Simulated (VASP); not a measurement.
# Pb (P6_3/mmc) in VASP: electric field gradients with PBE

Aim: the electric field gradients of Pb with PBE.

All numbers are computed with VASP 6.6.1; they aren't measurements. Logs are shortened: lines on timing, memory, paths and dates and some standing lists are left out, and cuts for length are marked.

## (1) The cell of the first run

The structure is hexagonal, space group P6_3/mmc (No. 194). Conventional cell: a = 3.480 Å, b = 3.480 Å, c = 5.590 Å, α = 90.00°, β = 90.00°, γ = 120.00°. Within 4.5 Å of Pb (site symmetry -6m2) lie 12 Pb at 3.44 to 3.48 Å.

This isn't the form of Pb at room conditions, which is fcc.

## (2) Electric field gradients, PBE, non-collinear spin, zero start, spin-orbit coupling

INCAR

```
SYSTEM = Pb
  PREC = Accurate
  ENCUT = 520
  EDIFF = 1E-8
  ISMEAR = -1
  SIGMA = 0.08
  LREAL = .False.
  LASPH = .True.
  NELM = 150
  ALGO = Normal
  ISIF = 2
  LWAVE = .False.
  LCHARG = .False.
  MAGMOM = 0 0 0 0 0 0
  LORBIT = 11
  LSORBIT = .True.
  GGA_COMPAT = .False.
  LORBMOM = .True.
  GGA = PE
  LEFG = .True.
  NBANDS = 40
  KPAR = 4
```

KPOINTS

```
Automatic mesh
0
Gamma
  14 14 8
  0 0 0
```

POSCAR

```
Pb
1.0
    3.4800006906      0.0000000000      0.0000000000
   -1.7400003453      3.0137690032      0.0000000000
    0.0000000000      0.0000000000      5.5900000000
Pb
2
Direct
    0.3333333333      0.6666666667      0.2500000000
    0.6666666667      0.3333333333      0.7500000000
```

Potentials or basis: VASP PAW PBE potentials, release 64 (Pb_d).

Run with:

```
$ cat potpaw_PBE.64/Pb_d/POTCAR > POTCAR
$ mpirun -np 4 vasp_ncl > vasp.out
```

OUTCAR:

```text
SYSTEM = Pb
   PREC = Accurate
   ENCUT = 520
   EDIFF = 1E-8
   ISMEAR = -1
   LREAL = .False.
   LASPH = .True.
   NELM = 150
   ISIF = 2
   LORBIT = 11
   LSORBIT = .True.
   GGA = PE

 ion  position               nearest neighbor table
   1  0.333  0.667  0.250-   2 3.44   2 3.44   2 3.44   2 3.44   2 3.44   2 3.44
   2  0.667  0.333  0.750-   1 3.44   1 3.44   1 3.44   1 3.44   1 3.44   1 3.44

  LATTYP: Found a hexagonal cell.
 ALAT       =     3.4800006906
 C/A-ratio  =     1.6063215203

  Lattice vectors:

 A1 = (   3.4800006906,   0.0000000000,   0.0000000000)
 A2 = (  -1.7400003453,   3.0137690032,   0.0000000000)
 A3 = (   0.0000000000,   0.0000000000,   5.5900000000)

Analysis of symmetry for initial positions (statically):
=====================================================================
 Subroutine PRICEL returns:
 Original cell was already a primitive cell.

 Routine SETGRP: Setting up the symmetry group for a
 hexagonal supercell.

 Subroutine GETGRP returns: Found 24 space group operations
 (whereof 12 operations were pure point group operations)
 out of a pool of 24 trial point group operations.

The static configuration has the point symmetry D_3d.
 The point group associated with its full space group is D_6h.

Analysis of symmetry for dynamics (positions and initial velocities):
=====================================================================
 Subroutine PRICEL returns:
 Original cell was already a primitive cell.

 Routine SETGRP: Setting up the symmetry group for a
 hexagonal supercell.

 Subroutine GETGRP returns: Found 24 space group operations
 (whereof 12 operations were pure point group operations)
 out of a pool of 24 trial point group operations.

The dynamic configuration has the point symmetry D_3d.
 The point group associated with its full space group is D_6h.

Analysis of structural, dynamic, and magnetic symmetry:
=====================================================================
 Subroutine PRICEL returns:
 Original cell was already a primitive cell.

 Routine SETGRP: Setting up the symmetry group for a
 hexagonal supercell.

 Subroutine GETGRP returns: Found 24 space group operations
 (whereof 12 operations were pure point group operations)
 out of a pool of 24 trial point group operations.

The overall configuration has the point symmetry D_3d.
 The point group associated with its full space group is D_6h.

 Subroutine INISYM returns: Found 24 space group operations
 (whereof 12 operations are pure point group operations),
 and found     1 'primitive' translations

----------------------------------------------------------------------------------------

                                     Primitive cell

  volume of cell :      58.6275

  direct lattice vectors                    reciprocal lattice vectors
     3.480000691  0.000000000  0.000000000     0.287356265  0.165905217  0.000000000
    -1.740000345  3.013769003  0.000000000     0.000000000  0.331810434  0.000000000
     0.000000000  0.000000000  5.590000000     0.000000000  0.000000000  0.178890877

  length of vectors
     3.480000691  3.480000691  5.590000000     0.331810434  0.331810434  0.178890877

  position of ions in fractional coordinates (direct lattice)
     0.333333333  0.666666667  0.250000000
     0.666666667  0.333333333  0.750000000

  ion indices of the primitive-cell ions
   primitive index   ion index
                 1           1
                 2           2

----------------------------------------------------------------------------------------

 KPOINTS: Automatic mesh
[... 1166 lines left out ...]
  Total        1.3774880      1.3774880      1.8178746      0.0000000      0.0000000     -0.0000000
  in kB       37.6441326     37.6441326     49.6790638      0.0000000      0.0000000     -0.0000000
  external PRESSURE =      41.6557763 kB  Pullay stress =       0.0000000 kB

 VOLUME and BASIS-vectors are now :
 -----------------------------------------------------------------------------
  energy-cutoff  :      520.00
  volume of cell :       58.63
      direct lattice vectors                 reciprocal lattice vectors
     3.480000691  0.000000000  0.000000000     0.287356265  0.165905217  0.000000000
    -1.740000345  3.013769003  0.000000000     0.000000000  0.331810434  0.000000000
     0.000000000  0.000000000  5.590000000     0.000000000  0.000000000  0.178890877

 POSITION                                       TOTAL-FORCE (eV/Angst)
 -----------------------------------------------------------------------------------
     -0.00000      2.00918      1.39750        -0.000000      0.000000      0.000000
      1.74000      1.00459      4.19250         0.000000     -0.000000     -0.000000
 -----------------------------------------------------------------------------------
    total drift:                                0.000000      0.000000      0.000000

  FREE ENERGIE OF THE ION-ELECTRON SYSTEM (eV)
  ---------------------------------------------------
  free  energy   TOTEN  =        -8.1343220549 eV

  energy  without entropy=       -8.1085704435  energy(sigma->0) =       -8.12144625

 Electric field gradients (V/A^2)
---------------------------------------------------------------------
 ion       V_xx      V_yy      V_zz      V_xy      V_xz      V_yz
---------------------------------------------------------------------
   1      16.190    16.189   -32.379    -0.000     0.000     0.000
   2      16.190    16.189   -32.379    -0.000    -0.000    -0.000
---------------------------------------------------------------------

 Electric field gradients after diagonalization (V/A^2)
 (convention: |V_zz| > |V_xx| > |V_yy|)
----------------------------------------------------------------------
 ion       V_xx      V_yy      V_zz     asymmetry (V_yy - V_xx)/ V_zz
----------------------------------------------------------------------
   1      16.190    16.189   -32.379       0.000
   2      16.190    16.189   -32.379       0.000
----------------------------------------------------------------------

           NMR quadrupolar parameters

 Cq : quadrupolar parameter    Cq=e*Q*V_zz/h
 eta: asymmetry parameters     (V_yy - V_xx)/ V_zz
 Q  : nuclear electric quadrupole moment in mb (millibarn)
----------------------------------------------------------------------
 ion       Cq(MHz)       eta       Q (mb)
----------------------------------------------------------------------
   1      -0.078       0.000       1.000
   2      -0.078       0.000       1.000
----------------------------------------------------------------------

 orbital moment (x)

 # of ion     p       d       tot
 ----------------------------------------
  1        -0.000  -0.000  -0.000
  2        -0.000   0.000  -0.000
 ----------------------------------------
           -0.000  -0.000  -0.000

 orbital moment (y)

 # of ion     p       d       tot
 ----------------------------------------
  1        -0.000   0.000  -0.000
  2        -0.000   0.000  -0.000
 ----------------------------------------
           -0.000   0.000  -0.000

 orbital moment (z)

 # of ion     p       d       tot
 ----------------------------------------
  1         0.000  -0.000   0.000
  2         0.000  -0.000  -0.000
 ----------------------------------------
            0.000  -0.000   0.000

 Spin-Orbit-Coupling matrix elements

 Ion:    1  E_soc:     -1.1427725
 l=   1
     0.0000000    -0.1230507    -0.1228274
    -0.1230507     0.0000000    -0.1230507
    -0.1228274    -0.1230507     0.0000000
 l=   2
     0.0000000    -0.0134665     0.0000000    -0.0134665    -0.0541058
    -0.0134665     0.0000000    -0.0405423    -0.0134008    -0.0134665
     0.0000000    -0.0405423     0.0000000    -0.0405423     0.0000000
    -0.0134665    -0.0134008    -0.0405423     0.0000000    -0.0134665
    -0.0541058    -0.0134665     0.0000000    -0.0134665     0.0000000
 l=   3
     0.0000000     0.0000000     0.0000000     0.0000000     0.0000000     0.0000000     0.0000000
     0.0000000     0.0000000     0.0000000     0.0000000     0.0000000     0.0000000     0.0000000
     0.0000000     0.0000000     0.0000000     0.0000000     0.0000000     0.0000000     0.0000000
     0.0000000     0.0000000     0.0000000     0.0000000     0.0000000     0.0000000     0.0000000
     0.0000000     0.0000000     0.0000000     0.0000000     0.0000000     0.0000000     0.0000000
     0.0000000     0.0000000     0.0000000     0.0000000     0.0000000     0.0000000     0.0000000
     0.0000000     0.0000000     0.0000000     0.0000000     0.0000000     0.0000000     0.0000000

 Ion:    2  E_soc:     -1.1427725
 l=   1
     0.0000000    -0.1230507    -0.1228274
    -0.1230507     0.0000000    -0.1230507
    -0.1228274    -0.1230507     0.0000000
 l=   2
     0.0000000    -0.0134665     0.0000000    -0.0134665    -0.0541058
    -0.0134665     0.0000000    -0.0405423    -0.0134008    -0.0134665
     0.0000000    -0.0405423     0.0000000    -0.0405423     0.0000000
    -0.0134665    -0.0134008    -0.0405423     0.0000000    -0.0134665
    -0.0541058    -0.0134665     0.0000000    -0.0134665     0.0000000
 l=   3
     0.0000000     0.0000000     0.0000000     0.0000000     0.0000000     0.0000000     0.0000000
     0.0000000     0.0000000     0.0000000     0.0000000     0.0000000     0.0000000     0.0000000
     0.0000000     0.0000000     0.0000000     0.0000000     0.0000000     0.0000000     0.0000000
     0.0000000     0.0000000     0.0000000     0.0000000     0.0000000     0.0000000     0.0000000
     0.0000000     0.0000000     0.0000000     0.0000000     0.0000000     0.0000000     0.0000000
     0.0000000     0.0000000     0.0000000     0.0000000     0.0000000     0.0000000     0.0000000
     0.0000000     0.0000000     0.0000000     0.0000000     0.0000000     0.0000000     0.0000000

 total charge

# of ion       s       p       d       tot
------------------------------------------
    1        1.396   0.778   9.813  11.986
    2        1.396   0.778   9.813  11.986
--------------------------------------------------
tot          2.792   1.556  19.625  23.973

 magnetization (x)

# of ion       s       p       d       tot
------------------------------------------
    1        0.000   0.000  -0.000   0.000
    2       -0.000  -0.000   0.000  -0.000
--------------------------------------------------
tot         -0.000   0.000   0.000   0.000

 magnetization (y)

# of ion       s       p       d       tot
------------------------------------------
    1        0.000  -0.000   0.000  -0.000
    2       -0.000  -0.000   0.000  -0.000
--------------------------------------------------
tot         -0.000  -0.000   0.000  -0.000

 magnetization (z)

# of ion       s       p       d       tot
------------------------------------------
    1        0.000   0.000   0.000   0.000
    2        0.000   0.000   0.000   0.000
--------------------------------------------------
tot          0.000   0.000   0.000   0.000
```

Run time: 2.6 min. Hardware: 4 MPI ranks of AMD EPYC 7R13 (Zen 3), shared host; peak memory 0.54 GiB.

What came out:

- Free energy: -8.1343 eV
- Pressure: 4.2 GPa
- Net moment: 0.00 μB per cell
- Largest electric field gradient by atom: Pb -32.4 V/Å²
- Valence electrons inside the program's atomic spheres: Pb 11.99

Moments on the atoms (μB; x, y, z):
```
Pb  0.00 0.00 0.00
Pb  0.00 0.00 0.00
```

Electric field gradients, principal values (V/Å²):
```tsv
atom	least	middle	greatest (by size)
1 Pb	16.189	16.190	-32.379
2 Pb	16.189	16.190	-32.379
```

Caveat: the cell stands under pressure; without QUAD_EFG the Cq values of the log hold for a quadrupole moment of 1 mb, not for the nuclei.
